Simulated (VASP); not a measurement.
Input of a VASP 6.6.1 run:

Contents of INCAR:

```
SYSTEM = MgS
  ALGO = Normal
  EDIFF = 1E-6
  ENCUT = 600
  GGA = PS
  GGA_COMPAT = .FALSE.
  ISIF = 2
  ISMEAR = 0
  LASPH = .TRUE.
  LCHARG = .FALSE.
  LREAL = .FALSE.
  LWAVE = .FALSE.
  NBANDS = 11
  NELM = 120
  PREC = Accurate
  SIGMA = 0.02
```

The input KPOINTS:

```
k-points
0
G
  6 6 6
  0 0 0
```

Contents of POSCAR:

```
MgS
1.0
    0.0000000000      2.7974445239      2.8661326752
    2.7974445239      0.0000000000      2.8661326752
    2.7974445239      2.7974445239      0.0000000000
Mg S
1 1
Direct
    0.0000000000      0.0000000000      0.0000000000
    0.2500000000      0.2500000000      0.2500000000
```

Potentials or basis: VASP PAW PBE potentials, release 64 (Mg, S).

Command:

```console
$ cat potpaw_PBE.64/Mg/POTCAR potpaw_PBE.64/S/POTCAR > POTCAR
$ mpirun -np 1 vasp_std > vasp.out
```

Task: Predict the pressure.

Result: 0.3 GPa.

Task: Predict the band gap on the k mesh.

Result: 3.33 eV.

Stress tensor (GPa, compression positive):
```
 0.44  0.00  0.00
 0.00  0.44  0.00
 0.00  0.00 -0.06
```

Caveat: the cell differs from its parent crystal (strained cell); the PAW data sets were made with another functional, which shifts forces and pressure a little. A k mesh can miss the band edges.

Cost: the PBEsol single point behind this (2 atoms in its input) took 15 s (wall time) on one MPI rank of Intel Xeon (Emerald Rapids). The host was shared, so the time is rough.
